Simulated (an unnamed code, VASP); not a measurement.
**CdAu: VASP beside the unnamed code**

File INCAR:

```
ALGO = Normal
EDIFF = 1E-7
EDIFFG = -0.005
ENCUT = 500
GGA = PS
GGA_COMPAT = F
IBRION = 2
ISIF = 3
ISMEAR = 0
LASPH = T
LCHARG = F
LREAL = F
LWAVE = F
NELM = 120
NELMIN = 4
NSW = 70
PREC = Accurate
SIGMA = 0.1
```

The input KPOINTS:

```
k-points
0
Gamma
  12 12 12
```

Contents of POSCAR:

```
CdAu
1.0
    3.3885743323      0.0000000000      0.0000000000
    0.0000000000      3.3885743323      0.0000000000
    0.0000000000      0.0000000000      3.3885743323
Cd Au
1 1
Direct
    0.5000000000      0.5000000000      0.5000000000
    0.0000000000      0.0000000000      0.0000000000
```

Input for the unnamed code:

```yaml
crystal:
  lattice:
    - [3.3885743323, 0.0, 0.0]
    - [0.0, 3.3885743323, 0.0]
    - [0.0, 0.0, 3.3885743323]
  atoms:
    - { symbol: Cd, position: [0.5, 0.5, 0.5] }
    - { symbol: Au, position: [0.0, 0.0, 0.0] }
basis:
  ecutwfc: 420
kpoints:
  mp_grid: { grid: [12, 12, 12] }
hamiltonian:
  xc: pbesol
scf:
  occupations: { method: gaussian, width: 0.1 }
output:
  forces: true
  stress: true
  eigenvalues: true
relax:
  adjacent_minimum: "off"
  f_tol: 0.005
  max_steps: 50
  cell: { stress_tol: 0.05 }
```

Alike in both runs: task relaxation of cell and atoms; functional PBEsol; k mesh 12 × 12 × 12; occupations gaussian, width 0.1 eV; no spin polarisation.

|  | VASP | unnamed code |
| --- | --- | --- |
| version | VASP 6.6.1 | unnamed code |
| potentials or method | VASP PAW PBE potentials, release 64 (Cd, Au) | scalar-relativistic, plane waves, PAW |
| plane-wave cutoff (eV) | 500 | 420 |
| valence electrons in the cell | 23 | 39 |

```tsv
	VASP	unnamed code	unnamed code less VASP
gap on the k mesh at the Fermi level, each at its own relaxed structure (eV)	none	none	-
relaxed volume (Å³/atom)	18.34	18.26	-0.084
relaxed length of the cell vector where the two differ most in proportion (Å)	3.323	3.318	-0.0051
```

VASP's potentials were made for PBE, not for PBEsol. A gap of «none» marks a metal or a gap that the smearing closes. VASP's potentials hold 23 valence electrons a cell and the unnamed code's 39, so a difference there can come from the potentials and not from the codes.

Spin-orbit coupling is off throughout.

Cost of the runs:

|  | VASP | unnamed code |
| --- | --- | --- |
| wall time | not given | 18 s |
| run on | 1 core | 1 thread |
| processor | Intel Xeon Platinum 8259CL (Skylake/Cascade Lake) | Intel Xeon Platinum 8488C (Sapphire Rapids) |
| launch command | `mpirun -np 1 vasp_std > vasp.out` | `dft run input.yaml --threads 1 --pin off --max-ram 2560MiB --backend cpu --events-out ev --progress --plain --runs-dir out` |

Each run was timed once on a host shared with other jobs, which can slow it. The unnamed code's time covers its whole relaxation, of 5 steps. The unnamed code was a development build. These times show the scale of the cost.
